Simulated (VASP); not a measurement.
A run of VASP 6.6.1:

Contents of INCAR:

```
SYSTEM = Te2Mo2Pt
PREC     = Accurate       ! precision mode
ENCUT    = 500            ! plane-wave cutoff, eV
EDIFF    = 1E-6           ! SCF threshold, eV
ISMEAR   = 0              ! smearing method
SIGMA    = 0.2            ! smearing width, eV
LREAL    = .False.        ! projectors in reciprocal space
LASPH    = .True.         ! aspherical terms in the spheres
NELM     = 120            ! most SCF steps
ALGO     = Normal         ! electronic algorithm
ISIF     = 2              ! what is computed and relaxed
LWAVE    = .False.        ! write WAVECAR
LCHARG   = .False.        ! write CHGCAR
GGA      = PE             ! functional
NBANDS   = 33             ! bands
GGA_COMPAT= .False.
```

The input KPOINTS:

```
regular mesh
0
Gamma
  5 5 5
  0 0 0
```

The input POSCAR:

```
Te2Mo2Pt
1.0
   -2.3205679804      2.3205679804      5.1007322337
    2.3205679804     -2.3205679804      5.1007322337
    2.3205679804      2.3205679804     -5.1007322337
Te Mo Pt
2 2 1
Direct
    0.3663857340      0.3663857340      0.0000000000
    0.6336142660      0.6336142660      0.0000000000
    0.7500000000      0.2500000000      0.5000000000
    0.2500000000      0.7500000000      0.5000000000
    0.0000000000      0.0000000000      0.0000000000
```

Potentials or basis: VASP PAW PBE potentials, release 64 (Te, Mo_sv, Pt).

Launch:

```bash
$ cat potpaw_PBE.64/Te/POTCAR potpaw_PBE.64/Mo_sv/POTCAR potpaw_PBE.64/Pt/POTCAR > POTCAR
$ mpirun -np 1 vasp_std > vasp.out
```

Hardware: 1 thread of Intel Xeon 8481C (shared host).

Question: Estimate the wall time of this run.

Answer: Run time: 2.5 min on 1 thread of Intel Xeon 8481C (shared host), peak memory 0.35 GiB. Counts: scf iterations 14, k points 18.
